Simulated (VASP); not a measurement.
Here is a VASP 6.6.1 calculation.

INCAR

```
SYSTEM = SnRu34
ALGO = Normal
EDIFF = 1E-6
ENCUT = 400
GGA = PE
GGA_COMPAT = .FALSE.
ISIF = 2
ISMEAR = 1
LASPH = .TRUE.
LCHARG = .TRUE.
LELF = .TRUE.
LREAL = Auto
LVHAR = .TRUE.
LWAVE = .FALSE.
NBANDS = 268
NELM = 120
PREC = Accurate
SIGMA = 0.1
```

File KPOINTS:

```
k-points
0
G
  1 1 1
  0 0 0
```

The input POSCAR:

```
SnRu34
1.0
    8.1680144700      0.0000000900      0.0000000000
   -4.0840073100      7.0737079900      0.0000000000
    0.0000000000      0.0000000000      8.5740128100
Ru Sn
34 1
Direct
    0.1010109199      0.2038325575      0.1014842197
    0.2163316923      0.1230302384      0.3794268882
    0.1176387626      0.2314508871      0.6397537678
    0.2308032168      0.0915191835      0.8687776850
    0.0983451220      0.5637887508      0.1208466821
    0.1039658340      0.5457728812      0.6252862130
    0.2369780463      0.4743681791      0.8891939129
    0.1274366156      0.8991869607      0.1326367274
    0.2202053057      0.7777694510      0.3794829880
    0.0958462413      0.8770722512      0.6172875079
    0.1955891046      0.7681131296      0.8710427854
    0.4266270146      0.2292842684      0.1330959056
    0.5371425158      0.0943563054      0.3687177836
    0.4395289075      0.2053702192      0.6225209967
    0.5648936502      0.1292983751      0.8917498923
    0.4794301778      0.5735762577      0.1291634413
    0.5743936057      0.4330793627      0.3751379980
    0.5228613440      0.4262215739      0.8694471498
    0.4290147622      0.8612043316      0.1255700247
    0.5877765321      0.8169954082      0.3735069064
    0.4333709809      0.8943351874      0.6278426589
    0.5676050578      0.7618309883      0.8744141356
    0.8048544505      0.2346670134      0.1376426682
    0.9173190080      0.1316586603      0.3783691571
    0.7644808258      0.2151407626      0.6195052559
    0.8640981349      0.0989048351      0.8705422030
    0.7638241147      0.5267261437      0.1149335815
    0.8862002340      0.4410818095      0.3758727764
    0.7870737301      0.5526534223      0.6331414613
    0.8986345173      0.4298507831      0.8751947503
    0.7729502650      0.9062432234      0.1186979799
    0.8735348649      0.7612810607      0.3632182584
    0.7997893424      0.9061709837      0.6239434345
    0.8978797359      0.7956165178      0.8741844882
    0.4371439294      0.5570055996      0.5898964828
```

Potentials or basis: VASP PAW PBE potentials, release 64 (Ru_pv, Sn_d).

Command:

```console
$ cat potpaw_PBE.64/Ru_pv/POTCAR potpaw_PBE.64/Sn_d/POTCAR > POTCAR
$ mpirun -np 1 vasp_gam > vasp.out
```

(1) Estimate the pressure.

(2) Predict the largest force.

Results:

(1) 10.3 GPa.

(2) 0.019 eV/Å.

Caveat: the k points lie up to 0.89 Å⁻¹ apart, too coarse for converged energies, forces and pressures.

Run time: the PBE single point behind this (35 atoms in its input) took 5.8 min (wall time) on one MPI rank of Intel Xeon (Emerald Rapids). The host was shared with other jobs.
